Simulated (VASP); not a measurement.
Write the native input for VASP 6.6.1 that does the following.

| Quantity | Value |
| --- | --- |
| Task | single point |
| Functional | PBEsol |
| Potentials or basis | VASP PAW PBE potentials, release 64 (Mg, B) |
| Cutoff | 600 eV |
| k mesh | 15 × 15 × 11 |
| Occupations | fermi-dirac, width 0.02 eV |
| Spin | no spin polarisation |
| Dipole correction | no |
| Further INCAR settings | ALGO = Normal; EDIFF = 1e-06; NBANDS = 11 |

The structure of MgB2 lies in POSCAR:

```
MgB2
1.0
    3.0538362532      0.0000000000      0.0000000000
   -1.5269181266      2.6446997743      0.0000000000
    0.0000000000      0.0000000000      3.4874117083
Mg B
1 2
Direct
    0.0000000000      0.0000000000      0.0000000000
    0.6666666667      0.3333333333      0.5000000000
    0.3333333333      0.6666666667      0.5000000000
```

The input as run:

INCAR

```
SYSTEM = MgB2
ALGO = Normal
EDIFF = 1E-6
ENCUT = 600
GGA = PS
GGA_COMPAT = .False.
ISIF = 2
ISMEAR = -1
LASPH = .True.
LCHARG = .True.
LELF = .True.
LREAL = .False.
LVHAR = .True.
LWAVE = .False.
NBANDS = 11
NELM = 120
PREC = Accurate
SIGMA = 0.02
```

KPOINTS

```
k-points
0
Gamma
  15 15 11
  0 0 0
```

Potentials or basis: VASP PAW PBE potentials, release 64 (Mg, B).

Launch:

```bash
$ cat potpaw_PBE.64/Mg/POTCAR potpaw_PBE.64/B/POTCAR > POTCAR
$ mpirun -np 1 vasp_std > vasp.out
```

Results of the run:

| Item | Value |
| --- | --- |
| Pressure | 1.4 GPa |
| Band gap on the k mesh | zero (bands 4 and 5 overlap by 3.83 eV) |

Caveat: the PAW data sets were made with another functional, which shifts forces and pressure a little.

Wall time 25 s on 1 thread of Intel Xeon 8481C, on a shared host, peak memory 0.2 GiB.
